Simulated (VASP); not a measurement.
# Si16Au (a cell with a defect) in VASP: single point with PBE

Aim: the single point of Si16Au (a cell with a defect) with PBE.

Everything below comes from runs of VASP 6.6.1. Logs are shortened: lines on timing, memory, paths and dates and some standing lists are left out, and cuts for length are marked.

### 1 The cell of the first run

The cell holds a defect, 17 atoms: a = 7.679 Å, b = 7.679 Å, c = 7.679 Å, α = 60.00°, β = 60.00°, γ = 60.00°.

### 2 Single point, PBE, collinear spin

INCAR

```
SYSTEM = Si16Au
PREC     = Accurate       ! precision mode
ENCUT    = 520            ! plane-wave cutoff, eV
EDIFF    = 1E-6           ! SCF threshold, eV
ISMEAR   = -1             ! smearing method
SIGMA    = 0.02           ! smearing width, eV
LREAL    = Auto         
LASPH    = .True.         ! aspherical terms in the spheres
NELM     = 150            ! most SCF steps
ALGO     = Normal         ! electronic algorithm
ISIF     = 2              ! what is computed and relaxed
LWAVE    = .False.        ! write WAVECAR
LCHARG   = .False.        ! write CHGCAR
ISPIN    = 2              ! spin polarisation
MAGMOM   = 0 0 0 0 0 0 0 0 0 0 0 0 0 0 0 0 1 ! initial moments
LORBIT   = 11             ! projections on sites
LMAXMIX  = 4              ! l up to which the mixer works
GGA      = PE             ! functional
NBANDS   = 56             ! bands
```

KPOINTS

```
Automatic mesh
0
Gamma
  2 2 2
  0 0 0
```

POSCAR

```
Si16Au
1.0
    0.0000000000      5.4300000000      5.4300000000
    5.4300000000      0.0000000000      5.4300000000
    5.4300000000      5.4300000000      0.0000000000
Si Au
16 1
Direct
   -0.0182458626     -0.0174886418      0.0540074589
    0.1266897465      0.1274392171      0.1368004862
    0.0125480278      0.0131754496      0.5080585942
    0.1056264843      0.1064002279      0.6823748230
    0.0153919963      0.4986366859     -0.0118506701
    0.1266526005      0.6098517982      0.1368680013
    0.0124108197      0.4670672287      0.5081314716
    0.1582119786      0.6127873915      0.6168772802
    0.4978679753      0.0162529063     -0.0119667183
    0.6090983771      0.1274410493      0.1367939428
    0.4662457235      0.0131742335      0.5080537001
    0.6120630172      0.1590964678      0.6167959505
    0.4978463291      0.4986390376     -0.0118559862
    0.6427448000      0.6435920821      0.0709401134
    0.5188595773      0.5197301114      0.4425729091
    0.6121471224      0.6127927203      0.6168724599
    0.8122136870      0.8131939345      0.5624086832
```

Potentials or basis: VASP PAW PBE potentials, release 64 (Si, Au).

Launch:

```bash
$ cat potpaw_PBE.64/Si/POTCAR potpaw_PBE.64/Au/POTCAR > POTCAR
$ mpirun -np 1 vasp_std > vasp.out
```

OUTCAR:

```text
SYSTEM = Si16Au
   PREC = Accurate
   ENCUT = 520
   EDIFF = 1E-6
   ISMEAR = -1
   LREAL = Auto
   LASPH = .True.
   NELM = 150
   ISIF = 2
   ISPIN = 2
   LORBIT = 11
   GGA = PE

 ion  position               nearest neighbor table
   1  0.982  0.983  0.054-   4 2.33   6 2.35   2 2.35  10 2.35  17 3.19
   2  0.127  0.127  0.137-   3 2.33   9 2.33   5 2.33   1 2.35
   3  0.013  0.013  0.508-   4 2.29   2 2.33  17 2.45   8 2.52  12 2.52
   4  0.106  0.106  0.682-   3 2.29  11 2.29   7 2.29   1 2.33
   5  0.015  0.499  0.988-   8 2.33   2 2.33   6 2.33  14 2.35
   6  0.127  0.610  0.137-   7 2.33  13 2.33   5 2.33   1 2.35
   7  0.012  0.467  0.508-   4 2.29   6 2.33  17 2.45  16 2.52   8 2.52
   8  0.158  0.613  0.617-  15 2.29   5 2.33  17 2.45   7 2.52   3 2.52
   9  0.498  0.016  0.988-  12 2.33   2 2.33  10 2.33  14 2.35
  10  0.609  0.127  0.137-  11 2.33   9 2.33  13 2.33   1 2.35
  11  0.466  0.013  0.508-   4 2.29  10 2.33  17 2.45  16 2.52  12 2.52
  12  0.612  0.159  0.617-  15 2.29   9 2.33  17 2.44  11 2.52   3 2.52
  13  0.498  0.499  0.988-  16 2.33  10 2.33   6 2.33  14 2.35
  14  0.643  0.644  0.071-  15 2.33   9 2.35  13 2.35   5 2.35  17 3.19
  15  0.519  0.520  0.443-  12 2.29   8 2.29  16 2.29  14 2.33
  16  0.612  0.613  0.617-  15 2.29  13 2.33  17 2.45   7 2.52  11 2.52
  17  0.812  0.813  0.562-  12 2.44   3 2.45  11 2.45   8 2.45  16 2.45   7 2.45   1 3.19  14 3.19

  LATTYP: Found a face centered cubic cell.
 ALAT       =    10.8600000000

  Lattice vectors:

 A1 = (   0.0000000000,   5.4300000000,   5.4300000000)
 A2 = (   5.4300000000,   0.0000000000,   5.4300000000)
 A3 = (   5.4300000000,   5.4300000000,   0.0000000000)

Analysis of symmetry for initial positions (statically):
=====================================================================
 Subroutine PRICEL returns:
 Original cell was already a primitive cell.

 Routine SETGRP: Setting up the symmetry group for a
 face centered cubic supercell.

 Subroutine GETGRP returns: Found  1 space group operations
 (whereof  1 operations were pure point group operations)
 out of a pool of 48 trial point group operations.

The static configuration has the point symmetry C_1 .

Analysis of symmetry for dynamics (positions and initial velocities):
=====================================================================
 Subroutine PRICEL returns:
 Original cell was already a primitive cell.

 Routine SETGRP: Setting up the symmetry group for a
 face centered cubic supercell.

 Subroutine GETGRP returns: Found  1 space group operations
 (whereof  1 operations were pure point group operations)
 out of a pool of 48 trial point group operations.

The dynamic configuration has the point symmetry C_1 .

Analysis of structural, dynamic, and magnetic symmetry:
=====================================================================
 Subroutine PRICEL returns:
 Original cell was already a primitive cell.

 Routine SETGRP: Setting up the symmetry group for a
 face centered cubic supercell.

 Subroutine GETGRP returns: Found  1 space group operations
 (whereof  1 operations were pure point group operations)
 out of a pool of 48 trial point group operations.

The overall configuration has the point symmetry C_1 .

 Subroutine INISYM returns: Found  1 space group operations
 (whereof  1 operations are pure point group operations),
 and found     1 'primitive' translations

----------------------------------------------------------------------------------------

                                     Primitive cell

  volume of cell :     320.2060

  direct lattice vectors                    reciprocal lattice vectors
     0.000000000  5.430000000  5.430000000    -0.092081031  0.092081031  0.092081031
     5.430000000  0.000000000  5.430000000     0.092081031 -0.092081031  0.092081031
     5.430000000  5.430000000  0.000000000     0.092081031  0.092081031 -0.092081031

  length of vectors
     7.679179644  7.679179644  7.679179644     0.159489025  0.159489025  0.159489025

  position of ions in fractional coordinates (direct lattice)
     0.981754137  0.982511358  0.054007459
     0.126689746  0.127439217  0.136800486
     0.012548028  0.013175450  0.508058594
     0.105626484  0.106400228  0.682374823
     0.015391996  0.498636686  0.988149330
     0.126652601  0.609851798  0.136868001
[... 9 lines left out ...]
     0.612147122  0.612792720  0.616872460
     0.812213687  0.813193934  0.562408683

[... 64 lines left out ...]
 SYSTEM =  Si16Au
   PREC   = accura    normal or accurate (medium, high low for compatibility)
   ISTART =      0    job   : 0-new  1-cont  2-samecut
   ICHARG =      2    charge: 1-file 2-atom 10-const
   ISPIN  =      2    spin polarized calculation?
   LNONCOLLINEAR =      F non collinear calculations
   LSORBIT =      F    spin-orbit coupling
   LASPH  =      T    aspherical Exc in radial PAW
   ENCUT  =  520.0 eV  38.22 Ry    6.18 a.u.  14.28 14.28 14.28*2*pi/ulx,y,z
   NELM   =    150;   NELMIN=  2; NELMDL= -5     # of ELM steps
   EDIFF  = 0.1E-05   stopping-criterion for ELM
   LREAL  =      T    real-space projection
   EDIFFG = 0.1E-04   stopping-criterion for IOM
   NSW    =      0    number of steps for IOM
   IBRION =     -1    ionic relax: 0-MD 1-quasi-New 2-CG
   NFREE  =      0    steps in history (QN), initial steepest desc. (CG)
   ISIF   =      2    stress and relaxation
   ISYM   =      2    0-nonsym 1-usesym 2-fastsym
   POTIM  = 0.5000    time-step for ionic-motion
   TEBEG  =    0.0;   TEEND  =   0.0 temperature during run
   PSTRESS=    0.0 pullay stress
   NELECT =      75.0000    total number of electrons
   NUPDOWN=      -1.0000    fix difference up-down
   EMIN   =  10.00;   EMAX   =-10.00  energy-range for DOS
   EFERMI =   0.00;   METHOD = LEGACY
   ISMEAR =    -1;   SIGMA  =   0.02  broadening in eV -4-tet -1-fermi 0-gaus
   EFERMI_NEDOS =   21; number of points for ismear=-14 and -15
   IALGO  =     38    algorithm
   IMIX   =      4    mixing-type and parameters
     AMIX     =   0.40;   BMIX     =  1.00
     AMIX_MAG =   1.60;   BMIX_MAG =  1.00
  volume/ion in A,a.u.               =      18.84       127.11
  Fermi-wavevector in a.u.,A,eV,Ry     =   1.009142  1.907001 13.855720  1.018367
  Thomas-Fermi vector in A             =   2.142052
   LORBIT       =     11    0 simple, 1 ext, 2 COOP (PROOUT), +10 PAW based schemes
   GGA     = PE    functional components
   LHFCALC =     F    Hartree Fock is set to
   AEXX    =    0.0000 exact exchange contribution
   IVDW    =     0    specifies the selected vdW correction
   LEPSILON=     F    determine dielectric tensor
   LRPA    =     F    only Hartree local field effects (RPA)
 spin polarized calculation
  energy-cutoff  :      520.00
  volume of cell :      320.21
 maximum number of plane-waves:      8646
 NGX is ok and might be reduce to    60

 number of electron      74.9999997 magnetization      -0.0000802

 number of electron      74.9999997 magnetization       0.0000978

 Free energy of the ion-electron system (eV)
  ---------------------------------------------------
  ext. energy  EPLUGINS =         0.00000000
  ---------------------------------------------------
  free energy    TOTEN  =       -86.02503237 eV

  energy without entropy =      -86.01755128  energy(sigma->0) =      -86.02129183

 E-fermi :   7.1711     XC(G=0):  -9.8084

 val. band max:        7.1705693544   @ k =   0.0000   0.0000   0.0000
 cond. band min:       7.3241839179   @ k =   0.0000   0.0000   0.5000
 fundamental gap:      0.1536145635
 Fermi energy:         7.1711408170

 spin component 1

 k-point     1 :       0.0000    0.0000    0.0000
  band No.  band energies     occupation
      1      -5.8009      1.00000
      2      -3.5175      1.00000
      3      -3.3416      1.00000
      4      -3.1865      1.00000
      5      -3.1864      1.00000
      6      -2.1872      1.00000
[... 405 lines left out ...]
     48      10.6016      0.00000
     49      10.6055      0.00000
 Fermi energy:         7.1711408170

 spin component 2

 k-point     1 :       0.0000    0.0000    0.0000
  band No.  band energies     occupation
      1      -5.8009      1.00000
      2      -3.5175      1.00000
      3      -3.3416      1.00000
      4      -3.1865      1.00000
      5      -3.1864      1.00000
      6      -2.1872      1.00000
[... 405 lines left out ...]
     48      10.6016      0.00000
     49      10.6055      0.00000
 [bands above 49 left out]

------------------------ aborting loop because EDIFF is reached ----------------------------------------

  FORCE on cell =-STRESS in cart. coord.  units (eV):
  Direction    XX          YY          ZZ          XY          YZ          ZX
  --------------------------------------------------------------------------------------
  -------------------------------------------------------------------------------------
  Total       12.9979803     12.9867970     12.9875859     -0.8384387      0.8434920      0.8384069
  in kB       65.0364718     64.9805150     64.9844625     -4.1951978      4.2204822      4.1950385
  external PRESSURE =      65.0004831 kB  Pullay stress =       0.0000000 kB

 VOLUME and BASIS-vectors are now :
 -----------------------------------------------------------------------------
  energy-cutoff  :      520.00
  volume of cell :      320.21
      direct lattice vectors                 reciprocal lattice vectors
     0.000000000  5.430000000  5.430000000    -0.092081031  0.092081031  0.092081031
     5.430000000  0.000000000  5.430000000     0.092081031 -0.092081031  0.092081031
     5.430000000  5.430000000  0.000000000     0.092081031  0.092081031 -0.092081031

 POSITION                                       TOTAL-FORCE (eV/Angst)
 -----------------------------------------------------------------------------------
      5.62830      5.62419     10.66596        -0.053185     -0.053346      0.053527
      1.43482      1.43075      1.37992         0.013631      0.014108     -0.020024
      2.83030      2.82689      0.13968         0.015171      0.011902      0.008443
      4.28305      4.27885      1.15131         0.009717      0.009907     -0.010043
      8.07325      5.44923      2.79118        -0.014556     -0.019505      0.013440
      4.05469      1.43092      3.99922         0.018965      0.013689     -0.013673
[... 9 lines left out ...]
      6.67708      6.67358      6.65142        -0.011800     -0.014059     -0.009296
      7.46952      7.46420      8.82596        -0.001960      0.001312     -0.001453
 -----------------------------------------------------------------------------------
    total drift:                               -0.000817      0.001084     -0.001343

  FREE ENERGIE OF THE ION-ELECTRON SYSTEM (eV)
  ---------------------------------------------------
  free  energy   TOTEN  =       -86.0250323736 eV

  energy  without entropy=      -86.0175512837  energy(sigma->0) =      -86.02129183

 total charge

# of ion       s       p       d       tot
------------------------------------------
    1        0.746   0.945   0.000   1.692
    2        0.745   0.955   0.000   1.700
    3        0.743   0.933   0.000   1.676
    4        0.755   0.957   0.000   1.712
    5        0.745   0.955   0.000   1.700
    6        0.745   0.955   0.000   1.700
[... 9 lines left out ...]
   16        0.743   0.933   0.000   1.676
   17        0.765   0.572   8.718  10.055
--------------------------------------------------
tot         12.693  15.708   8.718  37.119

 magnetization (x)

# of ion       s       p       d       tot
------------------------------------------
    1       -0.000  -0.000   0.000  -0.000
    2        0.000   0.000   0.000   0.000
    3        0.000  -0.000   0.000  -0.000
    4        0.000   0.000   0.000   0.000
    5        0.000   0.000   0.000   0.000
    6        0.000   0.000   0.000   0.000
[... 9 lines left out ...]
   16        0.000  -0.000   0.000  -0.000
   17       -0.000  -0.000  -0.000  -0.000
--------------------------------------------------
tot          0.000   0.000  -0.000   0.000
```

It used 580 s of CPU time on 1 thread of Intel(R) Xeon(R) Processor (Emerald Rapids) (shared host).

What came out:

| Property | Result |
| --- | --- |
| Free energy | -86.0250 eV |
| Pressure | 6.5 GPa |
| Largest force | 0.092 eV/Å |
| Net moment | 0.00 μB per cell |
| Valence electrons inside the program's atomic spheres | Si 1.69, 1.70, 1.68, 1.71 (each value once); Au 10.05 |

Forces in eV/Å, atoms in the order of the input:
```
Si  -0.053 -0.053  0.054
Si   0.014  0.014 -0.020
Si   0.015  0.012  0.008
Si   0.010  0.010 -0.010
Si  -0.015 -0.020  0.013
Si   0.019  0.014 -0.014
Si  -0.010  0.014 -0.014
Si  -0.012  0.009  0.014
Si  -0.019 -0.014  0.014
Si   0.014  0.020 -0.014
Si   0.015 -0.009 -0.012
Si   0.007 -0.013  0.013
Si  -0.015 -0.014  0.020
Si   0.052  0.053 -0.053
Si  -0.009 -0.010  0.010
Si  -0.012 -0.014 -0.009
Au  -0.002  0.001 -0.001
```

Levels at points of the mesh, in eV from the Fermi level:
Spin up:
```tsv
k point	band 34	band 35	band 36	band 37	band 38	band 39	band 40	band 41
(0.00, 0.00, 0.00)	-1.62	-1.31	-0.59	-0.52	-0.43	-0.43	0.00	0.00
(0.50, 0.00, 0.00)	-1.69	-1.43	-1.42	-0.92	0.19	0.51	0.54	0.67
(0.00, 0.50, 0.00)	-1.69	-1.43	-1.42	-0.92	0.19	0.51	0.54	0.67
(0.00, 0.00, 0.50)	-1.50	-1.50	-0.77	-0.77	-0.08	0.15	0.94	1.03
(0.50, 0.50, 0.50)	-1.69	-1.43	-1.42	-0.92	0.19	0.51	0.54	0.67
(0.50, 0.50, 0.00)	-2.09	-1.96	-1.85	-1.31	0.22	0.35	1.19	1.42
(0.00, 0.50, 0.50)	-2.09	-1.96	-1.85	-1.31	0.22	0.35	1.19	1.42
(0.50, 0.00, 0.50)	-2.09	-1.96	-1.85	-1.31	0.22	0.35	1.19	1.42
```
Spin down:
| k point | band 33 | band 34 | band 35 | band 36 | band 37 | band 38 | band 39 | band 40 | band 41 | band 42 |
| --- | --- | --- | --- | --- | --- | --- | --- | --- | --- | --- |
| (0.00, 0.00, 0.00) | -1.62 | -1.62 | -1.31 | -0.59 | -0.52 | -0.43 | -0.43 | 0.00 | 0.00 | 0.54 |
| (0.50, 0.00, 0.00) | -2.42 | -1.69 | -1.43 | -1.42 | -0.92 | 0.19 | 0.51 | 0.54 | 0.67 | 0.83 |
| (0.00, 0.50, 0.00) | -2.42 | -1.69 | -1.43 | -1.42 | -0.92 | 0.19 | 0.51 | 0.54 | 0.67 | 0.83 |
| (0.00, 0.00, 0.50) | -2.66 | -1.50 | -1.50 | -0.77 | -0.77 | -0.08 | 0.15 | 0.94 | 1.03 | 1.03 |
| (0.50, 0.50, 0.50) | -2.42 | -1.69 | -1.43 | -1.42 | -0.92 | 0.19 | 0.51 | 0.54 | 0.67 | 0.83 |
| (0.50, 0.50, 0.00) | -2.26 | -2.09 | -1.96 | -1.85 | -1.31 | 0.22 | 0.35 | 1.19 | 1.42 | 1.72 |
| (0.00, 0.50, 0.50) | -2.26 | -2.09 | -1.96 | -1.85 | -1.31 | 0.22 | 0.35 | 1.19 | 1.42 | 1.72 |
| (0.50, 0.00, 0.50) | -2.26 | -2.09 | -1.96 | -1.85 | -1.31 | 0.22 | 0.35 | 1.19 | 1.42 | 1.72 |

Caveat: the k points lie up to 0.50 Å⁻¹ apart; spin-orbit coupling is left out, which moves the levels of the heavy elements.
